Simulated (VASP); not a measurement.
# BeTe (F-43m) in VASP: further runs

The runs below take BeTe through elastic constants, with r2SCAN.

Program: VASP 6.6.1. These are calculated values, not measurements. Logs are shortened: lines on timing, memory, paths and dates and some standing lists are left out, and cuts for length are marked.

## Step 1: The cell of the first run

It takes space group F-43m (No. 216, cubic). Conventional cell: a = 5.657 Å, b = 5.657 Å, c = 5.657 Å, α = 90.00°, β = 90.00°, γ = 90.00°. Within 3.2 Å of Be (site symmetry -43m) lie 4 Te at 2.45 Å. Within 3.2 Å of Te (site symmetry -43m) lie 4 Be at 2.45 Å.

## Step 2: Elastic constants, r2SCAN

INCAR

```
PREC = Accurate ; ENCUT = 600
EDIFF = 1E-8 ; ISMEAR = 0
SIGMA = 0.01 ; LREAL = F
LASPH = T ; NELM = 100
ALGO = Normal ; ISIF = 3
LWAVE = F ; LCHARG = F
METAGGA = R2SCAN ; LMIXTAU = T
IBRION = 6 ; NFREE = 2
POTIM = 0.015 ; NSW = 1
```

KPOINTS

```
Automatic mesh
0
Gamma
  8 8 8
```

POSCAR

```
BeTe
1.0
    0.0000000000      2.8284051077      2.8284051077
    2.8284051077      0.0000000000      2.8284051077
    2.8284051077      2.8284051077      0.0000000000
Be Te
1 1
Direct
    0.0000000000      0.0000000000      0.0000000000
    0.7500000000      0.7500000000      0.7500000000
```

Potentials or basis: VASP PAW PBE potentials, release 64 (Be, Te).

Started as:

```
> cat potpaw_PBE.64/Be/POTCAR potpaw_PBE.64/Te/POTCAR > POTCAR
> mpirun -np 1 vasp_std > vasp.out
```

OUTCAR:

```text
PREC = Accurate
   ENCUT = 600
   EDIFF = 1E-8
   ISMEAR = 0
   LREAL = F
   LASPH = T
   NELM = 100
   ISIF = 3
   METAGGA = R2SCAN
   IBRION = 6
   NFREE = 2
   POTIM = 0.015
   NSW = 1

 ion  position               nearest neighbor table
   1  0.000  0.000  0.000-   2 2.45   2 2.45   2 2.45   2 2.45
   2  0.750  0.750  0.750-   1 2.45   1 2.45   1 2.45   1 2.45

  LATTYP: Found a face centered cubic cell.
 ALAT       =     5.6568102154

  Lattice vectors:

 A1 = (   0.0000000000,   2.8284051077,   2.8284051077)
 A2 = (   2.8284051077,   0.0000000000,   2.8284051077)
 A3 = (   2.8284051077,   2.8284051077,   0.0000000000)

Analysis of symmetry for initial positions (statically):
=====================================================================
 Subroutine PRICEL returns:
 Original cell was already a primitive cell.

 Routine SETGRP: Setting up the symmetry group for a
 face centered cubic supercell.

 Subroutine GETGRP returns: Found 24 space group operations
 (whereof 24 operations were pure point group operations)
 out of a pool of 48 trial point group operations.

The static configuration has the point symmetry T_d .

Analysis of symmetry for dynamics (positions and initial velocities):
=====================================================================
 Subroutine PRICEL returns:
 Original cell was already a primitive cell.

 Routine SETGRP: Setting up the symmetry group for a
 face centered cubic supercell.

 Subroutine GETGRP returns: Found 24 space group operations
 (whereof 24 operations were pure point group operations)
 out of a pool of 48 trial point group operations.

The dynamic configuration has the point symmetry T_d .

 Subroutine INISYM returns: Found 24 space group operations
 (whereof 24 operations are pure point group operations),
 and found     1 'primitive' translations

----------------------------------------------------------------------------------------

                                     Primitive cell

  volume of cell :      45.2538

  direct lattice vectors                    reciprocal lattice vectors
     0.000000000  2.828405108  2.828405108    -0.176778071  0.176778071  0.176778071
     2.828405108  0.000000000  2.828405108     0.176778071 -0.176778071  0.176778071
     2.828405108  2.828405108  0.000000000     0.176778071  0.176778071 -0.176778071

  length of vectors
     3.999968863  3.999968863  3.999968863     0.306188601  0.306188601  0.306188601

  position of ions in fractional coordinates (direct lattice)
     0.000000000  0.000000000  0.000000000
     0.750000000  0.750000000  0.750000000

  ion indices of the primitive-cell ions
   primitive index   ion index
                 1           1
                 2           2

----------------------------------------------------------------------------------------

 KPOINTS: Automatic mesh

Automatic generation of k-mesh.
 Grid dimensions read from file:
 generate k-points for:    8    8    8

 Generating k-lattice:

  Cartesian coordinates                     Fractional coordinates (reciprocal lattice)
    -0.022097259  0.022097259  0.022097259     0.125000000  0.000000000  0.000000000
     0.022097259 -0.022097259  0.022097259     0.000000000  0.125000000  0.000000000
     0.022097259  0.022097259 -0.022097259     0.000000000  0.000000000  0.125000000
[... 107 lines left out ...]

------------------------ aborting loop because EDIFF is reached ----------------------------------------

  FORCE on cell =-STRESS in cart. coord.  units (eV):
  Direction    XX          YY          ZZ          XY          YZ          ZX
  --------------------------------------------------------------------------------------
  -------------------------------------------------------------------------------------
  Total        0.0523091      0.0523091      0.0523091     -0.0000000      0.0000000      0.0000000
  in kB        1.8519652      1.8519652      1.8519652     -0.0000000      0.0000000      0.0000000
  external PRESSURE =       1.8519652 kB  Pullay stress =       0.0000000 kB
[... 89 lines left out ...]
  FREE ENERGIE OF THE ION-ELECTRON SYSTEM (eV)
  ---------------------------------------------------
  free  energy   TOTEN  =       -30.6813369561 eV

  energy  without entropy=      -30.6813369561  energy(sigma->0) =      -30.68133696

[... ionic steps 4 to 14 ...]

--------------------------------------- Ionic step       15  -------------------------------------------

 number of electron       8.0000000 magnetization

------------------------ aborting loop because EDIFF is reached ----------------------------------------
[... 67 lines left out ...]
--------------------------------------- Ionic step       17  -------------------------------------------

 number of electron       8.0000000 magnetization

 Free energy of the ion-electron system (eV)
  ---------------------------------------------------
  ext. energy  EPLUGINS =         0.00000000
  ---------------------------------------------------
  free energy    TOTEN  =       -30.68467307 eV

  energy without entropy =      -30.68467307  energy(sigma->0) =      -30.68467307

 E-fermi :   4.8961     XC(G=0):  -9.4236

 val. band max:        4.8346595553   @ k =   0.0000   0.0000   0.0000
 cond. band min:       7.1558351390   @ k =   0.0000   0.5000   0.5000
 fundamental gap:      2.3211755837
 Fermi energy:         4.8961308594

 k-point     1 :       0.0000    0.0000    0.0000
  band No.  band energies     occupation
      1      -7.9078      2.00000
      2       4.7427      2.00000
      3       4.7897      2.00000
      4       4.8347      2.00000
      5       8.7917      0.00000
      6       8.8177      0.00000
      7       8.8463      0.00000
      8       9.1955      0.00000
[... 243 lines left out ...]
 k-point    24 :      -0.3750    0.2500    0.1250
  band No.  band energies     occupation
      1      -6.2473      2.00000
      2      -0.4465      2.00000
      3       1.8491      2.00000
      4       2.8423      2.00000
      5       9.4588      0.00000
      6       9.5690      0.00000
      7      12.0306      0.00000
      8      13.1726      0.00000

 [... further k-points ...]

------------------------ aborting loop because EDIFF is reached ----------------------------------------

  FORCE on cell =-STRESS in cart. coord.  units (eV):
  Direction    XX          YY          ZZ          XY          YZ          ZX
  --------------------------------------------------------------------------------------
  -------------------------------------------------------------------------------------
  Total        0.0530050      0.0542872      0.0542872      0.0000000     -0.0618920      0.0000000
  in kB        1.8766040      1.9219987      1.9219987      0.0000000     -2.1912404      0.0000000
  external PRESSURE =       1.9068671 kB  Pullay stress =       0.0000000 kB
[... 17 lines left out ...]
  FREE ENERGIE OF THE ION-ELECTRON SYSTEM (eV)
  ---------------------------------------------------
  free  energy   TOTEN  =       -30.6846730744 eV

  energy  without entropy=      -30.6846730744  energy(sigma->0) =      -30.68467307

 INTERNAL STRAIN TENSORS FROM STRAINED CELLS
 ============================================

 INTERNAL STRAIN TENSOR FOR ION    1 for displacements in x,y,z  (eV/Angst):
          X           Y           Z          XY          YZ          ZX
  --------------------------------------------------------------------------------
  x    -0.00000    -0.00000     0.00000    -0.00000    -4.13270    -0.00000
  y    -0.00000     0.00000     0.00000    -0.00000     0.00000    -4.13267
  z    -0.00000    -0.00000     0.00000    -4.13374     0.00000     0.00000

 INTERNAL STRAIN TENSORS FROM DISPLACED ATOMS
 ============================================

 INTERNAL STRAIN TENSOR FOR ION    1 for displacements in x,y,z  (eV/Angst):
          X           Y           Z          XY          YZ          ZX
  --------------------------------------------------------------------------------
  x     0.00000    -0.00000    -0.00000     0.00000    -4.12326     0.00000
  y     0.00000    -0.00000     0.00000     0.00000     0.00000    -4.12326
  z    -0.00000    -0.00000     0.00000    -4.12326     0.00000     0.00000

 INTERNAL STRAIN TENSOR FOR ION    2 for displacements in x,y,z  (eV/Angst):
          X           Y           Z          XY          YZ          ZX
  --------------------------------------------------------------------------------
  x     0.00000     0.00000     0.00000     0.00000     4.12669     0.00000
  y    -0.00000     0.00000    -0.00000     0.00000     0.00000     4.12669
  z     0.00000     0.00000     0.00000     4.12669     0.00000     0.00000

 Eigenvectors and eigenvalues of the dynamical matrix
 ----------------------------------------------------

   1 f  =   13.728690 THz    86.259906 2PiTHz  457.939819 cm-1    56.777276 meV
             X         Y         Z           dx          dy          dz
      0.000000  0.000000  0.000000     0.966444    0.000000    0.000000
      4.242608  4.242608  4.242608    -0.256876    0.000000    0.000000
[... 21 lines left out ...]
   6 f/i=    0.000288 THz     0.001808 2PiTHz    0.009597 cm-1     0.001190 meV
             X         Y         Z           dx          dy          dz
      0.000000  0.000000  0.000000     0.020634    0.156354    0.202763
      4.242608  4.242608  4.242608     0.077631    0.588250    0.762857

--------------------------------------------------------------------------------------------------------

 ELASTIC MODULI CONTR FROM IONIC RELAXATION (kBar)
 Direction    XX          YY          ZZ          XY          YZ          ZX
 --------------------------------------------------------------------------------
 XX          -0.0000      0.0000      0.0000     -0.0000      0.0000      0.0000
 YY           0.0000     -0.0000      0.0000     -0.0000     -0.0000     -0.0000
 ZZ           0.0000      0.0000     -0.0000      0.0000     -0.0000      0.0000
 XY          -0.0000     -0.0000      0.0000    -92.7858     -0.0000      0.0000
 YZ           0.0000     -0.0000     -0.0000     -0.0000    -92.7858     -0.0000
 ZX           0.0000     -0.0000      0.0000      0.0000     -0.0000    -92.7858
 --------------------------------------------------------------------------------

 TOTAL ELASTIC MODULI (kBar)
 Direction    XX          YY          ZZ          XY          YZ          ZX
 --------------------------------------------------------------------------------
 XX        1020.6729    393.9156    393.9156      0.0000     -0.0000      0.0000
 YY         393.9156   1020.6729    393.9156      0.0000      0.0000      0.0000
 ZZ         393.9156    393.9156   1020.6729     -0.0000      0.0000      0.0000
 XY           0.0000      0.0000     -0.0000    524.2579     -0.0000      0.0000
 YZ          -0.0000      0.0000      0.0000     -0.0000    524.2579     -0.0000
 ZX           0.0000      0.0000      0.0000      0.0000     -0.0000    524.2579
 --------------------------------------------------------------------------------
```

It took 21 min on 1 thread of AMD EPYC 9R45 (Zen 5), shared host; peak memory 0.26 GiB.

What came out:

| Item | Value |
| --- | --- |
| Elastic constants C11, C12, C44 | 102, 40, 52 GPa |
| Voigt bulk modulus | 60 GPa |
| Highest phonon frequency at Γ, LO-TO splitting left out | 458 cm⁻¹ |

Phonon frequencies in cm⁻¹ (negative: imaginary):
```
              q point        frequencies
(0.000, 0.000, 0.000)  0 0 0 458 458 458
```

Elastic tensor in Voigt notation (GPa, in the Cartesian axes of the cell as first typed):
```
102  40  40   0   0   0
 40 102  40   0   0   0
 40  40 102   0   0   0
  0   0   0  52   0   0
  0   0   0   0  52   0
  0   0   0   0   0  52
```

Clamped-ion elastic tensor (GPa):
```
102  40  40   0   0   0
 40 102  40   0   0   0
 40  40 102   0   0   0
  0   0   0  62   0   0
  0   0   0   0  62   0
  0   0   0   0   0  62
```

Note on the elastic constants: the cell is under a pressure of 0.19 GPa, the mean of the first three numbers on the first "in kB" line of OUTCAR. By the convention of its IBRION = 6 tables, VASP leaves the pressure out of the nine constants of the upper-left block (C11, C12, …, C33). The slopes of stress against strain, which give the moduli and decide stability, include it. So 0.19 GPa was added to those nine, and the others, such as C44, are unchanged. The table in the OUTCAR excerpt is as VASP printed it.

Caveat: the PAW data sets were made with another functional, which shifts forces and pressure a little; spin-orbit coupling is left out, which moves the levels of the heavy elements.

## Step 3: Elastic constants, r2SCAN

This run uses another cell than the first one, of 22.27 Å³/atom, 0.984 times its volume.

INCAR

```
SYSTEM = BeTe
ALGO     = Normal         ! electronic algorithm
EDIFF    = 1E-8           ! SCF threshold, eV
ENCUT    = 600            ! plane-wave cutoff, eV
IBRION   = 6              ! ionic algorithm
ISIF     = 3              ! what is computed and relaxed
ISMEAR   = 0              ! smearing method
LASPH    = .True.         ! aspherical terms in the spheres
LCHARG   = .False.        ! write CHGCAR
LMIXTAU  = .True.       
LREAL    = .False.        ! projectors in reciprocal space
LWAVE    = .False.        ! write WAVECAR
METAGGA  = R2SCAN         ! meta-GGA
NELM     = 60             ! most SCF steps
NFREE    = 2            
NSW      = 1              ! ionic steps
POTIM    = 0.015          ! step
PREC     = Accurate       ! precision mode
SIGMA    = 0.01           ! smearing width, eV
```

KPOINTS

```
k-points
0
Gamma
  8 8 8
  0 0 0
```

POSCAR

```
BeTe
1.0
    0.0000000000      2.8134445265      2.8134445265
    2.8134445265      0.0000000000      2.8134445265
    2.8134445265      2.8134445265      0.0000000000
Be Te
1 1
Direct
    0.0000000000      0.0000000000      0.0000000000
    0.7500000000      0.7500000000      0.7500000000
```

Potentials or basis: VASP PAW PBE potentials, release 64 (Be, Te).

Started as:

```
> cat potpaw_PBE.64/Be/POTCAR potpaw_PBE.64/Te/POTCAR > POTCAR
> mpirun -np 1 vasp_std > vasp.out
```

OUTCAR:

```text
SYSTEM = BeTe
   EDIFF = 1E-8
   ENCUT = 600
   IBRION = 6
   ISIF = 3
   ISMEAR = 0
   LASPH = .True.
   LREAL = .False.
   METAGGA = R2SCAN
   NELM = 60
   NFREE = 2
   NSW = 1
   POTIM = 0.015
   PREC = Accurate

 ion  position               nearest neighbor table
   1  0.000  0.000  0.000-   2 2.44   2 2.44   2 2.44   2 2.44
   2  0.750  0.750  0.750-   1 2.44   1 2.44   1 2.44   1 2.44

  LATTYP: Found a face centered cubic cell.
 ALAT       =     5.6268890530

  Lattice vectors:

 A1 = (   0.0000000000,   2.8134445265,   2.8134445265)
 A2 = (   2.8134445265,   0.0000000000,   2.8134445265)
[... 688 lines left out ...]
          X           Y           Z          XY          YZ          ZX
  --------------------------------------------------------------------------------
  x     0.00000     0.00000     0.00000     0.00000    -4.56040     0.00000
  y     0.00000     0.00000     0.00000     0.00000     0.00000    -4.56040
  z     0.00000     0.00000     0.00000    -4.56040     0.00000     0.00000

 INTERNAL STRAIN TENSOR FOR ION    2 for displacements in x,y,z  (eV/Angst):
          X           Y           Z          XY          YZ          ZX
  --------------------------------------------------------------------------------
  x    -0.00000     0.00000     0.00000     0.00000     4.56082     0.00000
  y     0.00000     0.00000     0.00000     0.00000     0.00000     4.56082
  z     0.00000     0.00000    -0.00000     4.56082     0.00000     0.00000

 Eigenvectors and eigenvalues of the dynamical matrix
 ----------------------------------------------------

   1 f  =   14.038161 THz    88.204366 2PiTHz  468.262642 cm-1    58.057142 meV
             X         Y         Z           dx          dy          dz
      0.000000  0.000000  0.000000     0.000000    0.966457    0.000000
      4.220167  4.220167  4.220167     0.000000   -0.256828    0.000000
[... 21 lines left out ...]
   6 f/i=    0.000403 THz     0.002531 2PiTHz    0.013435 cm-1     0.001666 meV
             X         Y         Z           dx          dy          dz
      0.000000  0.000000  0.000000     0.000000   -0.256828    0.000000
      4.220167  4.220167  4.220167     0.000000   -0.966457    0.000000

--------------------------------------------------------------------------------------------------------

 ELASTIC MODULI CONTR FROM IONIC RELAXATION (kBar)
 Direction    XX          YY          ZZ          XY          YZ          ZX
 --------------------------------------------------------------------------------
 XX          -0.0000     -0.0000      0.0000     -0.0000      0.0000     -0.0000
 YY          -0.0000     -0.0000      0.0000     -0.0000     -0.0000     -0.0000
 ZZ           0.0000      0.0000     -0.0000      0.0000     -0.0000      0.0000
 XY          -0.0000     -0.0000      0.0000   -110.2320      0.0000     -0.0000
 YZ           0.0000     -0.0000     -0.0000      0.0000   -110.2320     -0.0000
 ZX           0.0000     -0.0000      0.0000     -0.0000     -0.0000   -110.2320
 --------------------------------------------------------------------------------

 TOTAL ELASTIC MODULI (kBar)
 Direction    XX          YY          ZZ          XY          YZ          ZX
 --------------------------------------------------------------------------------
 XX        1054.0794    419.1713    419.1713      0.0000      0.0000      0.0000
 YY         419.1713   1054.0794    419.1713     -0.0000     -0.0000     -0.0000
 ZZ         419.1713    419.1713   1054.0794      0.0000     -0.0000     -0.0000
 XY           0.0000     -0.0000      0.0000    539.4184      0.0000     -0.0000
 YZ           0.0000     -0.0000     -0.0000      0.0000    539.4184     -0.0000
 ZX           0.0000     -0.0000     -0.0000     -0.0000     -0.0000    539.4184
 --------------------------------------------------------------------------------
```

Wall time 14 min (1 thread of Intel Xeon 6975P-C (Granite Rapids), shared host); peak memory 0.29 GiB.

What came out:

```
Elastic constants C11, C12, C44                         : 107, 43, 54 GPa
Voigt bulk modulus                                      : 64 GPa
Highest phonon frequency at Γ, LO-TO splitting left out : 468 cm⁻¹
```

Phonon frequencies in cm⁻¹ (negative: imaginary):
```tsv
q point	frequencies
(0.000, 0.000, 0.000)	0 0 0 468 468 468
```

Elastic tensor in Voigt notation (GPa, in the Cartesian axes of the cell as first typed):
```
107  43  43   0   0   0
 43 107  43   0   0   0
 43  43 107   0   0   0
  0   0   0  54   0   0
  0   0   0   0  54   0
  0   0   0   0   0  54
```

Clamped-ion elastic tensor (GPa):
```
107  43  43   0   0   0
 43 107  43   0   0   0
 43  43 107   0   0   0
  0   0   0  65   0   0
  0   0   0   0  65   0
  0   0   0   0   0  65
```

Note on the elastic constants: here the cell is under a pressure of 1.2 GPa, so 1.2 GPa was added to the nine constants of the upper-left block (C11, C12, …, C33). That makes C11 107 GPa in place of 105, and the Voigt bulk modulus 64 GPa in place of 63. The table in the OUTCAR excerpt is as VASP printed it.

Caveat: the cell is under stress, which shifts elastic constants; the PAW data sets were made with another functional, which shifts forces and pressure a little; spin-orbit coupling is left out, which moves the levels of the heavy elements.
